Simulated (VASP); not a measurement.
# ZnBi (Fm-3m) in VASP: a series of runs, part 2 of 2

VASP 6.6.1. Earlier steps stand in the parts before.

## (3) Single point, LDA

This run uses another cell than the first one, of 17.86 Å³/atom.

INCAR

```
SYSTEM = ZnBi
  PREC = Accurate
  ENCUT = 500
  EDIFF = 1E-6
  ISMEAR = -1
  SIGMA = 0.05
  LREAL = .FALSE.
  LASPH = .TRUE.
  NELM = 120
  ALGO = Normal
  ISIF = 2
  LWAVE = .FALSE.
  LCHARG = .FALSE.
  GGA = CA
  NBANDS = 20
  GGA_COMPAT = .FALSE.
```

KPOINTS

```
Automatic mesh
0
G
  7 7 7
  0 0 0
```

POSCAR

```
ZnBi
1.0
    0.0000000000      2.6136978544      2.6136978544
    2.6136978544      0.0000000000      2.6136978544
    2.6136978544      2.6136978544      0.0000000000
Zn Bi
1 1
Direct
    0.0000000000      0.0000000000      0.0000000000
    0.5000000000      0.5000000000      0.5000000000
```

Potentials or basis: VASP PAW LDA potentials, release 64 (Zn, Bi_d).

The run is started by

```
cat potpaw_LDA.64/Zn/POTCAR potpaw_LDA.64/Bi_d/POTCAR > POTCAR
mpirun -np 1 vasp_std > vasp.out
```

OUTCAR:

```text
SYSTEM = ZnBi
   PREC = Accurate
   ENCUT = 500
   EDIFF = 1E-6
   ISMEAR = -1
   LREAL = .FALSE.
   LASPH = .TRUE.
   NELM = 120
   ISIF = 2
   GGA = CA

 ion  position               nearest neighbor table
   1  0.000  0.000  0.000-   2 2.61   2 2.61   2 2.61   2 2.61   2 2.61   2 2.61
   2  0.500  0.500  0.500-   1 2.61   1 2.61   1 2.61   1 2.61   1 2.61   1 2.61

  LATTYP: Found a face centered cubic cell.
 ALAT       =     5.2273957088

  Lattice vectors:

 A1 = (   0.0000000000,   2.6136978544,   2.6136978544)
 A2 = (   2.6136978544,   0.0000000000,   2.6136978544)
 A3 = (   2.6136978544,   2.6136978544,   0.0000000000)

Analysis of symmetry for initial positions (statically):
=====================================================================
 Subroutine PRICEL returns:
 Original cell was already a primitive cell.

 Routine SETGRP: Setting up the symmetry group for a
 face centered cubic supercell.

 Subroutine GETGRP returns: Found 48 space group operations
 (whereof 48 operations were pure point group operations)
 out of a pool of 48 trial point group operations.
[... 152 lines left out ...]
  ---------------------------------------------------
  free energy    TOTEN  =        -5.28332018 eV

  energy without entropy =       -5.27373516  energy(sigma->0) =       -5.27852767

 E-fermi :   9.0763     XC(G=0): -12.2647

 val. band max:        8.9687462043   @ k =   0.4286   0.1429   0.0000
 cond. band min:       9.1026717678   @ k =   0.4286   0.1429   0.0000
 fundamental gap:      0.1339255634
 Fermi energy:         9.0763494619

 k-point     1 :       0.0000    0.0000    0.0000
  band No.  band energies     occupation
      1     -13.9712      2.00000
      2     -13.9712      2.00000
      3     -13.9155      2.00000
      4     -13.9155      2.00000
      5     -13.9155      2.00000
      6      -5.8676      2.00000
[... 449 lines left out ...]
     19      22.2523      0.00000
     20      23.2687      0.00000

------------------------ aborting loop because EDIFF is reached ----------------------------------------

  FORCE on cell =-STRESS in cart. coord.  units (eV):
  Direction    XX          YY          ZZ          XY          YZ          ZX
  --------------------------------------------------------------------------------------
  -------------------------------------------------------------------------------------
  Total        6.8185103      6.8185103      6.8185103      0.0000000      0.0000000      0.0000000
  in kB      305.9172318    305.9172318    305.9172318      0.0000000      0.0000000      0.0000000
  external PRESSURE =     305.9172318 kB  Pullay stress =       0.0000000 kB

 VOLUME and BASIS-vectors are now :
 -----------------------------------------------------------------------------
  energy-cutoff  :      500.00
  volume of cell :       35.71
      direct lattice vectors                 reciprocal lattice vectors
     0.000000000  2.613697854  2.613697854    -0.191299847  0.191299847  0.191299847
     2.613697854  0.000000000  2.613697854     0.191299847 -0.191299847  0.191299847
     2.613697854  2.613697854  0.000000000     0.191299847  0.191299847 -0.191299847

 POSITION                                       TOTAL-FORCE (eV/Angst)
 -----------------------------------------------------------------------------------
      0.00000      0.00000      0.00000         0.000000      0.000000      0.000000
      2.61370      2.61370      2.61370        -0.000000     -0.000000     -0.000000
 -----------------------------------------------------------------------------------
    total drift:                                0.000000      0.000000      0.000000

  FREE ENERGIE OF THE ION-ELECTRON SYSTEM (eV)
  ---------------------------------------------------
  free  energy   TOTEN  =        -5.2833201763 eV

  energy  without entropy=       -5.2737351590  energy(sigma->0) =       -5.27852767
```

Wall time 15 s (1 thread of Intel Xeon (Emerald Rapids), shared host); peak memory 0.15 GiB.

What came out:

- Free energy: -5.2833 eV
- Pressure: 30.6 GPa
- Band gap on the k mesh: zero (an odd number of electrons rules out a gap without spin polarisation)

Caveat: the cell stands under pressure; spin-orbit coupling is left out, which moves the levels of the heavy elements.

## (4) Relaxation of cell and atoms, LDA

INCAR

```
  PREC = Accurate
  ENCUT = 500
  EDIFF = 1E-7
  ISMEAR = -1
  SIGMA = 0.05
  LREAL = F
  LASPH = T
  NELM = 120
  ALGO = Normal
  ISIF = 3
  LWAVE = F
  LCHARG = F
  IBRION = 2
  NSW = 80
  EDIFFG = -0.02
  GGA_COMPAT = F
  NELMIN = 4
```

KPOINTS

```
regular mesh
0
Gamma
  7 7 7
```

POSCAR

```
ZnBi
1.0
    0.0000000000      3.0150000000      3.0150000000
    3.0150000000      0.0000000000      3.0150000000
    3.0150000000      3.0150000000      0.0000000000
Zn Bi
1 1
Direct
    0.0000000000      0.0000000000      0.0000000000
    0.5000000000      0.5000000000      0.5000000000
```

The run is started by

```
cat potpaw_LDA.64/Zn/POTCAR potpaw_LDA.64/Bi_d/POTCAR > POTCAR
mpirun -np 1 vasp_std > vasp.out
```

Run time: 35 s. Hardware: 1 thread of Intel Xeon (Emerald Rapids), shared host; peak memory 0.17 GiB.

It converged, with:

- Free energy: -6.0801 eV
- Relaxed volume: 23.12 Å³/atom
- Relaxed cell: a = 4.029 Å, b = 4.029 Å, c = 4.029 Å, α = 60.00°, β = 60.00°, γ = 60.00°
- Space group after relaxing (to 0.1 Å): Fm-3m (No. 225)
- Energy gained by relaxing: 114.6 meV/atom
- Ionic steps: 3
- Pressure after relaxing: 0.1 GPa
- Band gap on the k mesh: zero (an odd number of electrons rules out a gap without spin polarisation)

The path:
```
step  energy change (eV)  largest force (eV/Å)  pressure (GPa)  volume (Å³)
   1              0.0000                0.0000           -7.20        54.81
   2             -0.2273                0.0000            0.95        45.61
   3             -0.2292                0.0000            0.07        46.24
```

Final structure:
```yaml
crystal:
  lattice:
    - [0.00000, 2.84882, 2.84882]
    - [2.84882, 0.00000, 2.84882]
    - [2.84882, 2.84882, 0.00000]
  atoms:
    - { symbol: Zn, position: [0.00000, 0.00000, 0.00000] }
    - { symbol: Bi, position: [0.50000, 0.50000, 0.50000] }
```

Levels at points of the mesh, in eV from the Fermi level:
| k point | band 11 | band 12 | band 13 | band 14 | band 15 | band 16 |
| --- | --- | --- | --- | --- | --- | --- |
| (0.00, 0.00, 0.00) | -7.42 | 1.07 | 1.07 | 1.07 | 1.13 | 7.56 |

Caveat: the volume moved by over 15 % at a fixed basis, so the end points are rough; spin-orbit coupling is left out, which moves the levels of the heavy elements.

## (5) Summary

```csv
task,cell,gap on the mesh (eV),pressure (GPa)
relaxation of cell and atoms,"relaxed to 20 GPa from a = 4.264 Å, angles 60.0°, 2 atoms",none,20.0
single point,"a = 3.696 Å, angles 60.0°, 2 atoms",none,30.6
relaxation of cell and atoms,"relaxed from a = 4.264 Å, angles 60.0°, 2 atoms",none,0.1
```

Alike in all rows: level LDA; potentials or basis VASP PAW LDA potentials, release 64 (Zn, Bi_d); no spin polarisation; k mesh 7 × 7 × 7; cutoff (eV) 500; smearing fermi-dirac 0.05 eV.

Caveats: spin-orbit coupling is left out, which moves the levels of the heavy elements; the volume moved by over 15 % at a fixed basis, so the end points are rough (at least some runs); the cell is relaxed towards a set pressure, so the run minimises the enthalpy, not the energy (at least some runs); the cell stands under pressure (at least some runs).

Absolute energies hang on the potentials; compare differences alone.

The gap in the log of VASP goes by the Fermi energy; the results here count the filled bands.